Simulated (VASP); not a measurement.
# AcCuSi (P-6m2) in VASP: further runs

The runs below take AcCuSi through relaxation of shape and atoms at fixed volume, single point, with PBEsol.

Program: VASP 6.6.1. These are calculated values, not measurements. Logs are shortened: lines on timing, memory, paths and dates and some standing lists are left out, and cuts for length are marked.

### 1 The cell of the first run

It takes space group P-6m2 (No. 187, hexagonal). Conventional cell: a = 4.208 Å, b = 4.208 Å, c = 4.360 Å, α = 90.00°, β = 90.00°, γ = 120.00°. Ac (site symmetry -6m2) has 6 Cu at 3.26 Å and 6 Si at 3.26 Å and 8 Ac at 4.21 to 4.36 Å within 4.4 Å. Within 3.3 Å of Cu (site symmetry -6m2) lie 3 Si at 2.43 Å and 6 Ac at 3.26 Å. Within 3.3 Å of Si (site symmetry -6m2) lie 3 Cu at 2.43 Å and 6 Ac at 3.26 Å.

### 2 Relaxation of shape and atoms at fixed volume, PBEsol

Contents of INCAR:

```
SYSTEM = AcCuSi
ALGO = Normal
EDIFF = 1E-6
EDIFFG = -0.01
ENCUT = 600
GGA = PS
IBRION = 2
ISIF = 4
ISMEAR = 0
LASPH = .TRUE.
LCHARG = .FALSE.
LREAL = .FALSE.
LWAVE = .FALSE.
NELM = 100
NSW = 60
PREC = Accurate
SIGMA = 0.05
```

Contents of KPOINTS:

```
k-points
0
G
  8 8 8
  0 0 0
```

Contents of POSCAR:

```
AcCuSi
1.0
    4.2078500867      0.0000000000      0.0000000000
   -2.1039250434      3.6441050704      0.0000000000
    0.0000000000      0.0000000000      4.3599822369
Ac Cu Si
1 1 1
Direct
    0.0000000000      0.0000000000      0.0000000000
    0.6666666667      0.3333333333      0.5000000000
    0.3333333333      0.6666666667      0.5000000000
```

Potentials or basis: VASP PAW PBE potentials, release 64 (Ac, Cu, Si).

Command:

```sh
$ cat potpaw_PBE.64/Ac/POTCAR potpaw_PBE.64/Cu/POTCAR potpaw_PBE.64/Si/POTCAR > POTCAR
$ mpirun -np 1 vasp_std > vasp.out
```

OUTCAR:

```text
SYSTEM = AcCuSi
   EDIFF = 1E-6
   EDIFFG = -0.01
   ENCUT = 600
   GGA = PS
   IBRION = 2
   ISIF = 4
   ISMEAR = 0
   LASPH = .TRUE.
   LREAL = .FALSE.
   NELM = 100
   NSW = 60
   PREC = Accurate

 ion  position               nearest neighbor table
   1  0.000  0.000  0.000-   3 3.26   3 3.26   3 3.26   3 3.26   3 3.26   3 3.26
   2  0.667  0.333  0.500-   3 2.43   3 2.43   3 2.43
   3  0.333  0.667  0.500-   2 2.43   2 2.43   2 2.43   1 3.26   1 3.26   1 3.26   1 3.26   1 3.26
                             1 3.26

  LATTYP: Found a hexagonal cell.
 ALAT       =     4.2078500867
 C/A-ratio  =     1.0361543655

  Lattice vectors:

 A1 = (   4.2078500867,   0.0000000000,   0.0000000000)
 A2 = (  -2.1039250434,   3.6441050704,   0.0000000000)
 A3 = (   0.0000000000,   0.0000000000,   4.3599822369)

Analysis of symmetry for initial positions (statically):
=====================================================================
 Subroutine PRICEL returns:
 Original cell was already a primitive cell.

 Routine SETGRP: Setting up the symmetry group for a
 hexagonal supercell.

 Subroutine GETGRP returns: Found 12 space group operations
 (whereof 12 operations were pure point group operations)
 out of a pool of 24 trial point group operations.

The static configuration has the point symmetry D_3h.

Analysis of symmetry for dynamics (positions and initial velocities):
=====================================================================
 Subroutine PRICEL returns:
 Original cell was already a primitive cell.

 Routine SETGRP: Setting up the symmetry group for a
 hexagonal supercell.

 Subroutine GETGRP returns: Found 12 space group operations
 (whereof 12 operations were pure point group operations)
 out of a pool of 24 trial point group operations.

The dynamic configuration has the point symmetry D_3h.

 Subroutine INISYM returns: Found 12 space group operations
 (whereof 12 operations are pure point group operations),
 and found     1 'primitive' translations

----------------------------------------------------------------------------------------

                                     Primitive cell

  volume of cell :      66.8553

  direct lattice vectors                    reciprocal lattice vectors
     4.207850087  0.000000000  0.000000000     0.237651052  0.137207899  0.000000000
    -2.103925043  3.644105070  0.000000000     0.000000000  0.274415798  0.000000000
     0.000000000  0.000000000  4.359982237     0.000000000  0.000000000  0.229358733

  length of vectors
     4.207850087  4.207850087  4.359982237     0.274415798  0.274415798  0.229358733

  position of ions in fractional coordinates (direct lattice)
     0.000000000  0.000000000  0.000000000
     0.666666667  0.333333333  0.500000000
     0.333333333  0.666666667  0.500000000

  ion indices of the primitive-cell ions
   primitive index   ion index
                 1           1
                 2           2
                 3           3

----------------------------------------------------------------------------------------

 KPOINTS: k-points

Automatic generation of k-mesh.
 Grid dimensions read from file:
 generate k-points for:    8    8    8

 Generating k-lattice:

  Cartesian coordinates                     Fractional coordinates (reciprocal lattice)
     0.029706382  0.017150987  0.000000000     0.125000000  0.000000000  0.000000000
     0.000000000  0.034301975  0.000000000     0.000000000  0.125000000  0.000000000
     0.000000000  0.000000000  0.028669842     0.000000000  0.000000000  0.125000000

  Length of vectors
     0.034301975  0.034301975  0.028669842

  Shift w.r.t. Gamma in fractional coordinates (k-lattice)
     0.000000000  0.000000000  0.000000000

 Subroutine IBZKPT returns following result:
 ===========================================

 Found     50 irreducible k-points:

 Following reciprocal coordinates:
            Coordinates               Weight
  0.000000  0.000000  0.000000      1.000000
  0.125000  0.000000  0.000000      6.000000
  0.250000  0.000000  0.000000      6.000000
  0.375000  0.000000  0.000000      6.000000
  0.500000  0.000000  0.000000      3.000000
  0.125000  0.125000  0.000000      6.000000
[... 16 lines left out ...]
  0.250000  0.000000  0.250000     12.000000
  0.375000  0.000000  0.250000     12.000000
 [... further k-points ...]
   k-points           NKPTS =     50   k-points in BZ     NKDIM =     50   number of bands    NBANDS=     17
   number of dos      NEDOS =    301   number of ions     NIONS =      3
   total plane-waves  NPLWV =  46656
   dimension x,y,z NGX =    36 NGY =   36 NGZ =   36
   dimension x,y,z NGXF=    72 NGYF=   72 NGZF=   72
   ions per type =               1   1   1
   NGX,Y,Z   is equivalent  to a cutoff of  14.22, 14.22, 13.73 a.u.
   NGXF,Y,Z  is equivalent  to a cutoff of  28.45, 28.45, 27.45 a.u.
 SYSTEM =  AcCuSi
   PREC   = accura    normal or accurate (medium, high low for compatibility)
   ISTART =      0    job   : 0-new  1-cont  2-samecut
   ICHARG =      2    charge: 1-file 2-atom 10-const
   ISPIN  =      1    spin polarized calculation?
   LNONCOLLINEAR =      F non collinear calculations
   LSORBIT =      F    spin-orbit coupling
   LASPH  =      T    aspherical Exc in radial PAW
   ENCUT  =  600.0 eV  44.10 Ry    6.64 a.u.   8.40  8.40  8.71*2*pi/ulx,y,z
   NELM   =    100;   NELMIN=  2; NELMDL= -5     # of ELM steps
   EDIFF  = 0.1E-05   stopping-criterion for ELM
   LREAL  =      F    real-space projection
   EDIFFG = -.1E-01   stopping-criterion for IOM
   NSW    =     60    number of steps for IOM
   IBRION =      2    ionic relax: 0-MD 1-quasi-New 2-CG
   NFREE  =      1    steps in history (QN), initial steepest desc. (CG)
   ISIF   =      4    stress and relaxation
   ISYM   =      2    0-nonsym 1-usesym 2-fastsym
   POTIM  = 0.5000    time-step for ionic-motion
   TEBEG  =    0.0;   TEEND  =   0.0 temperature during run
   PSTRESS=    0.0 pullay stress
   NELECT =      26.0000    total number of electrons
   NUPDOWN=      -1.0000    fix difference up-down
   EMIN   =  10.00;   EMAX   =-10.00  energy-range for DOS
   EFERMI =   0.00;   METHOD = LEGACY
   ISMEAR =     0;   SIGMA  =   0.05  broadening in eV -4-tet -1-fermi 0-gaus
   EFERMI_NEDOS =   21; number of points for ismear=-14 and -15
   IALGO  =     38    algorithm
   IMIX   =      4    mixing-type and parameters
     AMIX     =   0.40;   BMIX     =  1.00
     AMIX_MAG =   1.60;   BMIX_MAG =  1.00
  volume/ion in A,a.u.               =      22.29       150.39
  Fermi-wavevector in a.u.,A,eV,Ry     =   1.194962  2.258150 19.428215  1.427933
  Thomas-Fermi vector in A             =   2.330939
   LORBIT       =      0    0 simple, 1 ext, 2 COOP (PROOUT), +10 PAW based schemes
   GGA     = PS    functional components
   LHFCALC =     F    Hartree Fock is set to
   AEXX    =    0.0000 exact exchange contribution
   IVDW    =     0    specifies the selected vdW correction
   LEPSILON=     F    determine dielectric tensor
   LRPA    =     F    only Hartree local field effects (RPA)
 conjugate gradient relaxation of ions
 non-spin polarized calculation
 Gauss-broadening in eV      SIGMA  =   0.05
  energy-cutoff  :      600.00
  volume of cell :       66.86
 maximum number of plane-waves:      2262
 NGX is ok and might be reduce to    36
   NGX = 17   NGY = 17   NGZ = 17

--------------------------------------- Ionic step        1  -------------------------------------------

 number of electron      25.9999997 magnetization

 Free energy of the ion-electron system (eV)
  ---------------------------------------------------
  ext. energy  EPLUGINS =         0.00000000
  ---------------------------------------------------
  free energy    TOTEN  =       -16.16699305 eV

  energy without entropy =      -16.16528993  energy(sigma->0) =      -16.16614149

------------------------ aborting loop because EDIFF is reached ----------------------------------------

  FORCE on cell =-STRESS in cart. coord.  units (eV):
  Direction    XX          YY          ZZ          XY          YZ          ZX
  --------------------------------------------------------------------------------------
  -------------------------------------------------------------------------------------
  Total        0.0926521      0.0926521      0.3603861     -0.0000000      0.0000000      0.0000000
  in kB        2.2203936      2.2203936      8.6365989     -0.0000000      0.0000000      0.0000000
  external PRESSURE =       4.3591287 kB  Pullay stress =       0.0000000 kB
[... 59 lines left out ...]
  energy  without entropy=      -16.1657139672  energy(sigma->0) =      -16.16663375

--------------------------------------- Ionic step        3  -------------------------------------------

 number of electron      25.9999999 magnetization

 Free energy of the ion-electron system (eV)
  ---------------------------------------------------
  ext. energy  EPLUGINS =         0.00000000
  ---------------------------------------------------
  free energy    TOTEN  =       -16.16769612 eV

  energy without entropy =      -16.16578544  energy(sigma->0) =      -16.16674078

 E-fermi :   7.1489     XC(G=0): -10.7348

 val. band max:        7.1342074111   @ k =   0.0000   0.0000   0.0000
 cond. band min:       7.1633707798   @ k =   0.1250   0.0000   0.0000
 fundamental gap:      0.0291633687
 Fermi energy:         7.1488992396

 k-point     1 :       0.0000    0.0000    0.0000
  band No.  band energies     occupation
      1     -27.5484      2.00000
      2      -7.3412      2.00000
      3      -7.1178      2.00000
      4      -7.1178      2.00000
      5      -1.8150      2.00000
      6       3.3851      2.00000
[... 9 lines left out ...]
     16      10.8986      0.00000
     17      10.8986      0.00000
[... 443 lines left out ...]
      1     -27.5122      2.00000
      2      -7.8076      2.00000
      3      -7.4576      2.00000
      4      -7.2516      2.00000
      5      -0.1903      2.00000
      6       2.8282      2.00000
[... 9 lines left out ...]
     16      10.8476      0.00000
     17      10.9513      0.00000

 [... further k-points ...]
[... 5 lines left out ...]
  --------------------------------------------------------------------------------------
  -------------------------------------------------------------------------------------
  Total        0.2118363      0.2118363      0.2097723     -0.0000000      0.0000000      0.0000000
  in kB        5.0766249      5.0766249      5.0271627     -0.0000000      0.0000000      0.0000000
  external PRESSURE =       5.0601375 kB  Pullay stress =       0.0000000 kB
[... 18 lines left out ...]
  FREE ENERGIE OF THE ION-ELECTRON SYSTEM (eV)
  ---------------------------------------------------
  free  energy   TOTEN  =       -16.1676961216 eV

  energy  without entropy=      -16.1657854447  energy(sigma->0) =      -16.16674078

 reached required accuracy - stopping structural energy minimisation
```

Wall time 2.9 min (1 thread of Intel Xeon Platinum 8259CL at 2.50GHz (Skylake/Cascade Lake), shared host); peak memory 0.28 GiB.

What came out:

```yaml
Free_energy: -16.1677 eV
Energy_gained_by_relaxing: 0.2 meV/atom
Ionic_steps: 3
Pressure_after_relaxing: 0.5 GPa
Band_gap_on_the_k_mesh: zero (bands 13 and 14 overlap by 1.17 eV)
```

Step by step:
| step | energy change (eV) | largest force (eV/Å) | pressure (GPa) | volume (Å³) |
| --- | --- | --- | --- | --- |
| 1 | 0.0000 | 0.0000 | 0.44 | 66.86 |
| 2 | -0.0006 | 0.0000 | 0.51 | 66.86 |
| 3 | -0.0007 | 0.0000 | 0.51 | 66.86 |

Final structure:
```xyz
3
Lattice="4.1968 0.0000 0.0000 -2.0984 3.6345 0.0000 0.0000 0.0000 4.3830" Properties=species:S:1:pos:R:3 pbc="T T T"
Ac    0.0000    0.0000    4.3830
Cu    2.0984    1.2115    2.1915
Si    0.0000    2.4230    2.1915
```

Caveat: the PAW data sets were made with another functional, which shifts forces and pressure a little; spin-orbit coupling is left out, which moves the levels of the heavy elements.

### 3 Single point, PBEsol (26.53 Å³/atom)

This run uses another cell than the first one, of 26.53 Å³/atom.

Contents of INCAR:

```
  PREC = Accurate
  ENCUT = 520
  EDIFF = 1E-6
  ISMEAR = 0
  SIGMA = 0.05
  LREAL = False
  LASPH = True
  NELM = 100
  ALGO = Normal
  ISIF = 2
  LWAVE = False
  LCHARG = False
  GGA = PS
  NBANDS = 20
```

Contents of KPOINTS:

```
regular mesh
0
Gamma
  6 6 4
```

Contents of POSCAR:

```
AcCuSi
1.0
    4.4028684110      0.0000000000      0.0000000000
   -2.2014342055      3.8129958934      0.0000000000
    0.0000000000      0.0000000000      4.7416999602
Ac Cu Si
1 1 1
Direct
    0.0000000000      0.0000000000      0.0000000000
    0.6666666667      0.3333333333      0.5000000000
    0.3333333333      0.6666666667      0.5000000000
```

Potentials or basis: VASP PAW PBE potentials, release 64 (Ac, Cu, Si).

Command:

```sh
$ cat potpaw_PBE.64/Ac/POTCAR potpaw_PBE.64/Cu/POTCAR potpaw_PBE.64/Si/POTCAR > POTCAR
$ mpirun -np 1 vasp_std > vasp.out
```

Run time: 60 s. Hardware: 1 thread of Intel Xeon Platinum 8259CL at 2.50GHz (Skylake/Cascade Lake), shared host; peak memory 0.24 GiB.

It converged, with:

- Free energy: -15.7060 eV
- Pressure: -9.5 GPa
- Band gap on the k mesh: zero (bands 13 and 14 overlap by 1.01 eV)

Stress tensor (GPa, compression positive):
```
-9.29  0.00  0.00
 0.00 -9.29  0.00
 0.00  0.00 -9.90
```

Levels at points of the mesh, in eV from the Fermi level:
| k point | band 11 | band 12 | band 13 | band 14 | band 15 | band 16 |
| --- | --- | --- | --- | --- | --- | --- |
| (0.00, 0.00, 0.00) | -0.32 | -0.18 | 0.01 | 0.01 | 1.16 | 3.45 |
| (0.50, 0.00, 0.00) | -2.78 | -0.85 | -0.40 | -0.07 | 2.27 | 3.08 |
| (0.00, 0.00, 0.50) | -2.68 | 0.93 | 0.93 | 1.84 | 1.84 | 1.90 |
| (0.50, 0.00, 0.50) | -2.63 | -1.36 | -1.34 | 0.17 | 2.51 | 3.96 |

Caveat: the cell stands under tension; the PAW data sets were made with another functional, which shifts forces and pressure a little; spin-orbit coupling is left out, which moves the levels of the heavy elements.

### 4 Relaxation of shape and atoms at fixed volume, PBEsol (26.53 Å³/atom)

This run uses another cell than the first one, of 26.53 Å³/atom.

Contents of INCAR:

```
SYSTEM = AcCuSi
PREC     = Accurate       ! precision mode
ENCUT    = 600            ! plane-wave cutoff, eV
EDIFF    = 1E-6           ! SCF threshold, eV
ISMEAR   = 0              ! smearing method
SIGMA    = 0.05           ! smearing width, eV
LREAL    = .False.        ! projectors in reciprocal space
LASPH    = .True.         ! aspherical terms in the spheres
NELM     = 100            ! most SCF steps
ALGO     = Normal         ! electronic algorithm
ISIF     = 4              ! what is computed and relaxed
LWAVE    = .False.        ! write WAVECAR
LCHARG   = .False.        ! write CHGCAR
GGA      = PS             ! functional
IBRION   = 2              ! ionic algorithm
NSW      = 60             ! ionic steps
EDIFFG   = -0.04          ! ionic threshold
```

Contents of KPOINTS:

```
regular mesh
0
Gamma
  6 6 4
  0 0 0
```

POSCAR is that of step 3.

Command:

```sh
$ cat potpaw_PBE.64/Ac/POTCAR potpaw_PBE.64/Cu/POTCAR potpaw_PBE.64/Si/POTCAR > POTCAR
$ mpirun -np 1 vasp_std > vasp.out
```

It took 1.8 min on 1 thread of Intel Xeon Platinum 8259CL at 2.50GHz (Skylake/Cascade Lake), shared host; peak memory 0.26 GiB.

The run converged. Its results:

| Quantity | Value |
| --- | --- |
| Free energy | -15.7087 eV |
| Energy gained by relaxing | 0.9 meV/atom |
| Ionic steps | 3 |
| Pressure after relaxing | -9.6 GPa |
| Band gap on the k mesh | zero (bands 13 and 14 overlap by 0.96 eV) |

Stress tensor (GPa, compression positive):
```
-9.56  0.00  0.00
 0.00 -9.56  0.00
 0.00  0.00 -9.64
```

Step by step:
```
step  energy change (eV)  largest force (eV/Å)  pressure (GPa)  volume (Å³)
   1              0.0000                0.0000           -9.48        79.60
   2             -0.0010                0.0000           -9.41        79.60
   3             -0.0028                0.0000           -9.59        79.60
```

Final structure:
```yaml
crystal:
  lattice:
    - [4.43161, 0.00000, 0.00000]
    - [-2.21581, 3.83789, 0.00000]
    - [0.00000, 0.00000, 4.68039]
  atoms:
    - { symbol: Ac, position: [0.00000, 0.00000, 0.00000] }
    - { symbol: Cu, position: [0.66667, 0.33333, 0.50000] }
    - { symbol: Si, position: [0.33333, 0.66667, 0.50000] }
```

Levels at points of the mesh, in eV from the Fermi level:
```tsv
k point	band 11	band 12	band 13	band 14	band 15	band 16
(0.00, 0.00, 0.00)	-0.20	-0.08	-0.03	-0.03	1.09	3.45
(0.50, 0.00, 0.00)	-2.72	-0.74	-0.38	-0.05	2.36	3.13
(0.00, 0.00, 0.50)	-2.63	0.91	0.91	1.84	1.84	1.86
(0.50, 0.00, 0.50)	-2.56	-1.36	-1.31	0.19	2.53	4.16
```

Caveat: the PAW data sets were made with another functional, which shifts forces and pressure a little; spin-orbit coupling is left out, which moves the levels of the heavy elements.

### 5 Summary

| task | cell | k mesh | cutoff (eV) | gap on the mesh (eV) | pressure (GPa) |
| --- | --- | --- | --- | --- | --- |
| relaxation of shape and atoms at fixed volume | relaxed from a = 4.208, b = 4.208, c = 4.360 Å, angles 90.0, 90.0, 120.0°, 3 atoms | 8 × 8 × 8 | 600 | none | 0.5 |
| single point | a = 4.403, b = 4.403, c = 4.742 Å, angles 90.0, 90.0, 120.0°, 3 atoms | 6 × 6 × 4 | 520 | none | -9.5 |
| relaxation of shape and atoms at fixed volume | relaxed from a = 4.403, b = 4.403, c = 4.742 Å, angles 90.0, 90.0, 120.0°, 3 atoms | 6 × 6 × 4 | 600 | none | -9.6 |

Alike in all rows: level PBEsol; potentials or basis VASP PAW PBE potentials, release 64 (Ac, Cu, Si); no spin polarisation; smearing gaussian 0.05 eV.

Caveats: the PAW data sets were made with another functional, which shifts forces and pressure a little; spin-orbit coupling is left out, which moves the levels of the heavy elements; the cell stands under tension (at least some runs).

Absolute energies hang on the potentials; compare differences alone.

The gap in the log of VASP goes by the Fermi energy; the results here count the filled bands.